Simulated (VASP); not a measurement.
# HfO2 (P1) in VASP: notebook

Runs on HfO2. Level: PBE. Tasks: single point.

Everything below comes from runs of VASP 6.6.1. Logs are shortened: lines on timing, memory, paths and dates and some standing lists are left out, and cuts for length are marked.

**1. The cell of the first run**

The typed cell holds 3 atoms: a = 3.617 Å, b = 3.617 Å, c = 3.617 Å, α = 60.00°, β = 60.00°, γ = 60.00°.

**2. Single point, PBE**

INCAR reads:

```
SYSTEM = HfO2
  ALGO = Normal
  EDIFF = 1E-6
  ENCUT = 520
  GGA = PE
  ISIF = 2
  ISMEAR = -1
  LASPH = .TRUE.
  LCHARG = .TRUE.
  LELF = .TRUE.
  LREAL = .FALSE.
  LVHAR = .TRUE.
  LWAVE = .FALSE.
  NBANDS = 18
  NELM = 100
  PREC = Accurate
  SIGMA = 0.08
```

KPOINTS reads:

```
k-points
0
G
  6 6 6
  0 0 0
```

POSCAR reads:

```
HfO2
1.0
    0.0000000000      2.5575000000      2.5575000000
    2.5575000000      0.0000000000      2.5575000000
    2.5575000000      2.5575000000      0.0000000000
Hf O
1 2
Direct
   -0.0241861193      0.0362013685     -0.0254963832
    0.2339794721      0.2364084066      0.2444518084
    0.7223841642      0.7567395894      0.7557628543
```

Potentials or basis: VASP PAW PBE potentials, release 64 (Hf_pv, O).

Started as:

```
cat potpaw_PBE.64/Hf_pv/POTCAR potpaw_PBE.64/O/POTCAR > POTCAR
mpirun -np 1 vasp_std > vasp.out
```

OUTCAR:

```text
SYSTEM = HfO2
   EDIFF = 1E-6
   ENCUT = 520
   GGA = PE
   ISIF = 2
   ISMEAR = -1
   LASPH = .TRUE.
   LREAL = .FALSE.
   NELM = 100
   PREC = Accurate

 ion  position               nearest neighbor table
   1  0.976  0.036  0.975-   3 2.13   2 2.16   2 2.16   2 2.20   3 2.21   3 2.22   3 2.31   2 2.36

   2  0.234  0.236  0.244-   1 2.16   1 2.16   1 2.20   1 2.36
   3  0.722  0.757  0.756-   1 2.13   1 2.21   1 2.22   1 2.31

  LATTYP: Found a face centered cubic cell.
 ALAT       =     5.1150000000

  Lattice vectors:

 A1 = (   0.0000000000,   2.5575000000,   2.5575000000)
 A2 = (   2.5575000000,   0.0000000000,   2.5575000000)
 A3 = (   2.5575000000,   2.5575000000,   0.0000000000)

Analysis of symmetry for initial positions (statically):
=====================================================================
 Subroutine PRICEL returns:
 Original cell was already a primitive cell.

 Routine SETGRP: Setting up the symmetry group for a
 face centered cubic supercell.

 Subroutine GETGRP returns: Found  1 space group operations
 (whereof  1 operations were pure point group operations)
 out of a pool of 48 trial point group operations.

The static configuration has the point symmetry C_1 .

Analysis of symmetry for dynamics (positions and initial velocities):
=====================================================================
 Subroutine PRICEL returns:
 Original cell was already a primitive cell.

 Routine SETGRP: Setting up the symmetry group for a
 face centered cubic supercell.

 Subroutine GETGRP returns: Found  1 space group operations
 (whereof  1 operations were pure point group operations)
 out of a pool of 48 trial point group operations.

The dynamic configuration has the point symmetry C_1 .

 Subroutine INISYM returns: Found  1 space group operations
 (whereof  1 operations are pure point group operations),
 and found     1 'primitive' translations

----------------------------------------------------------------------------------------

                                     Primitive cell

  volume of cell :      33.4562

  direct lattice vectors                    reciprocal lattice vectors
     0.000000000  2.557500000  2.557500000    -0.195503421  0.195503421  0.195503421
     2.557500000  0.000000000  2.557500000     0.195503421 -0.195503421  0.195503421
     2.557500000  2.557500000  0.000000000     0.195503421  0.195503421 -0.195503421

  length of vectors
     3.616851186  3.616851186  3.616851186     0.338621859  0.338621859  0.338621859

  position of ions in fractional coordinates (direct lattice)
[... 81 lines left out ...]
   EDIFF  = 0.1E-05   stopping-criterion for ELM
   LREAL  =      F    real-space projection
   EDIFFG = 0.1E-04   stopping-criterion for IOM
   NSW    =      0    number of steps for IOM
   IBRION =     -1    ionic relax: 0-MD 1-quasi-New 2-CG
   NFREE  =      0    steps in history (QN), initial steepest desc. (CG)
   ISIF   =      2    stress and relaxation
   ISYM   =      2    0-nonsym 1-usesym 2-fastsym
   POTIM  = 0.5000    time-step for ionic-motion
   TEBEG  =    0.0;   TEEND  =   0.0 temperature during run
   PSTRESS=    0.0 pullay stress
   NELECT =      22.0000    total number of electrons
   NUPDOWN=      -1.0000    fix difference up-down
   EMIN   =  10.00;   EMAX   =-10.00  energy-range for DOS
   EFERMI =   0.00;   METHOD = LEGACY
   ISMEAR =    -1;   SIGMA  =   0.08  broadening in eV -4-tet -1-fermi 0-gaus
   EFERMI_NEDOS =   21; number of points for ismear=-14 and -15
   IALGO  =     38    algorithm
   IMIX   =      4    mixing-type and parameters
     AMIX     =   0.40;   BMIX     =  1.00
     AMIX_MAG =   1.60;   BMIX_MAG =  1.00
  volume/ion in A,a.u.               =      11.15        75.26
  Fermi-wavevector in a.u.,A,eV,Ry     =   1.423607  2.690227 27.574337  2.026657
  Thomas-Fermi vector in A             =   2.544186
   LORBIT       =      0    0 simple, 1 ext, 2 COOP (PROOUT), +10 PAW based schemes
   GGA     = PE    functional components
   LHFCALC =     F    Hartree Fock is set to
   AEXX    =    0.0000 exact exchange contribution
   IVDW    =     0    specifies the selected vdW correction
   LEPSILON=     F    determine dielectric tensor
   LRPA    =     F    only Hartree local field effects (RPA)
 non-spin polarized calculation
  energy-cutoff  :      520.00
  volume of cell :       33.46
 maximum number of plane-waves:       934
   NGX = 13   NGY = 13   NGZ = 13

 number of electron      22.0000000 magnetization

 Free energy of the ion-electron system (eV)
  ---------------------------------------------------
  ext. energy  EPLUGINS =         0.00000000
  ---------------------------------------------------
  free energy    TOTEN  =       -30.18074029 eV

  energy without entropy =      -30.18074029  energy(sigma->0) =      -30.18074029

 E-fermi :   5.7498     XC(G=0): -11.6919

 val. band max:        4.1059643596   @ k =   0.0000   0.5000   0.5000
 cond. band min:       7.8262778775   @ k =   0.0000   0.5000   0.5000
 fundamental gap:      3.7203135179
 Fermi energy:         5.7497522929

 k-point     1 :       0.0000    0.0000    0.0000
  band No.  band energies     occupation
      1     -25.7505      2.00000
      2     -25.7250      2.00000
      3     -25.7120      2.00000
      4     -14.5287      2.00000
      5     -11.6650      2.00000
      6      -1.2174      2.00000
[... 481 lines left out ...]
      5     -12.3705      2.00000
      6      -0.4498      2.00000
[... 10 lines left out ...]
     17      13.6841      0.00000
     18      16.7435      0.00000

 [... further k-points ...]

------------------------ aborting loop because EDIFF is reached ----------------------------------------

  FORCE on cell =-STRESS in cart. coord.  units (eV):
  Direction    XX          YY          ZZ          XY          YZ          ZX
  --------------------------------------------------------------------------------------
  -------------------------------------------------------------------------------------
  Total       -0.8333649     -0.9411030     -0.9233387      0.0474804      0.2344733      0.1018624
  in kB      -39.9088166    -45.0682637    -44.2175541      2.2737788     11.2286371      4.8780626
  external PRESSURE =     -43.0648781 kB  Pullay stress =       0.0000000 kB

 VOLUME and BASIS-vectors are now :
 -----------------------------------------------------------------------------
  energy-cutoff  :      520.00
  volume of cell :       33.46
      direct lattice vectors                 reciprocal lattice vectors
     0.000000000  2.557500000  2.557500000    -0.195503421  0.195503421  0.195503421
     2.557500000  0.000000000  2.557500000     0.195503421 -0.195503421  0.195503421
     2.557500000  2.557500000  0.000000000     0.195503421  0.195503421 -0.195503421

 POSITION                                       TOTAL-FORCE (eV/Angst)
 -----------------------------------------------------------------------------------
      2.58488      4.98794      2.58823        -0.136481      0.166247     -0.328733
      1.22980      1.22359      1.20302         0.671261     -0.011529      0.317529
      3.86822      3.78036      3.78286        -0.534779     -0.154718      0.011204
 -----------------------------------------------------------------------------------
    total drift:                               -0.000007     -0.000149      0.000224

  FREE ENERGIE OF THE ION-ELECTRON SYSTEM (eV)
  ---------------------------------------------------
  free  energy   TOTEN  =       -30.1807402907 eV

  energy  without entropy=      -30.1807402906  energy(sigma->0) =      -30.18074029
```

stdout:

```text
POSCAR found type information on POSCAR HfO
 POSCAR found :  2 types and       3 ions
 scaLAPACK will be used
 LDA part: xc-table for (Slater+PW92), standard interpolation
 POSCAR, INCAR and KPOINTS ok, starting setup
 FFT: planning ... GRIDC
 FFT: planning ... GRID_SOFT
 FFT: planning ... GRID
 WAVECAR not read
 entering main loop
```

It took 42 s on 1 thread of Intel Xeon Platinum 8375C at 2.90GHz (Ice Lake), shared host; peak memory 0.2 GiB.

What came out:

```
Free energy            : -30.1807 eV
Pressure               : -4.3 GPa
Largest force          : 0.743 eV/Å
Band gap on the k mesh : 3.72 eV
```

Forces on the atoms (eV/Å):
```
Hf  -0.136  0.166 -0.329
O    0.671 -0.012  0.318
O   -0.535 -0.155  0.011
```

Caveat: the cell stands under tension; spin-orbit coupling is left out, which moves the levels of the heavy elements. A k mesh can miss the band edges.

**3. Single point, PBE**

INCAR reads:

```
PREC = Accurate
ENCUT = 520
EDIFF = 1E-6
ISMEAR = -1
SIGMA = 0.08
LREAL = F
LASPH = T
NELM = 60
ALGO = Normal
ISIF = 2
LWAVE = F
LCHARG = F
GGA = PE
NBANDS = 18
```

KPOINTS reads:

```
Automatic mesh
0
Gamma
  6 6 6
```

POSCAR reads:

```
HfO2
1.0
    0.0000000000      2.5575000000      2.5575000000
    2.5575000000      0.0000000000      2.5575000000
    2.5575000000      2.5575000000      0.0000000000
Hf O
1 2
Direct
   -0.0241992180      0.0362172043     -0.0255094819
    0.2340175953      0.2363444770      0.2445274682
    0.7224920821      0.7566265885      0.7558347996
```

Potentials or basis: VASP PAW PBE potentials, release 64 (Hf_pv, O).

Started as:

```
cat potpaw_PBE.64/Hf_pv/POTCAR potpaw_PBE.64/O/POTCAR > POTCAR
mpirun -np 1 vasp_std > vasp.out
```

It took 40 s on 1 thread of Intel Xeon Platinum 8375C at 2.90GHz (Ice Lake), shared host; peak memory 0.2 GiB.

Results (log left out):

| Property | Result |
| --- | --- |
| Free energy | -30.1807 eV |
| Pressure | -4.3 GPa |
| Largest force | 0.741 eV/Å |
| Band gap on the k mesh | 3.72 eV |

Forces on the atoms (eV/Å):
```
Hf  -0.137  0.169 -0.329
O    0.669 -0.011  0.318
O   -0.532 -0.158  0.011
```

Stress tensor (GPa, compression positive):
```
-3.99  0.23  0.49
 0.23 -4.50  1.11
 0.49  1.11 -4.42
```

Levels at points of the mesh, in eV from the valence-band top:
```tsv
k point	band 9	band 10	band 11	band 12	band 13	band 14
(0.00, 0.00, 0.00)	-0.79	-0.74	-0.67	3.85	4.00	5.52
(0.50, 0.00, 0.00)	-2.65	-2.08	-1.85	4.45	4.60	6.66
(0.00, 0.50, 0.00)	-2.76	-1.85	-1.66	4.42	4.57	6.45
(0.00, 0.00, 0.50)	-2.75	-1.96	-1.70	4.41	4.61	6.59
(0.50, 0.50, 0.50)	-2.61	-2.10	-1.93	4.47	4.59	6.62
(0.50, 0.50, 0.00)	-1.58	-1.54	-0.07	3.75	5.31	6.46
(0.00, 0.50, 0.50)	-1.69	-1.49	0.00	3.72	5.30	6.33
(0.50, 0.00, 0.50)	-1.65	-1.51	-0.04	3.75	5.30	6.40
```

Caveat: the cell stands under tension; spin-orbit coupling is left out, which moves the levels of the heavy elements.
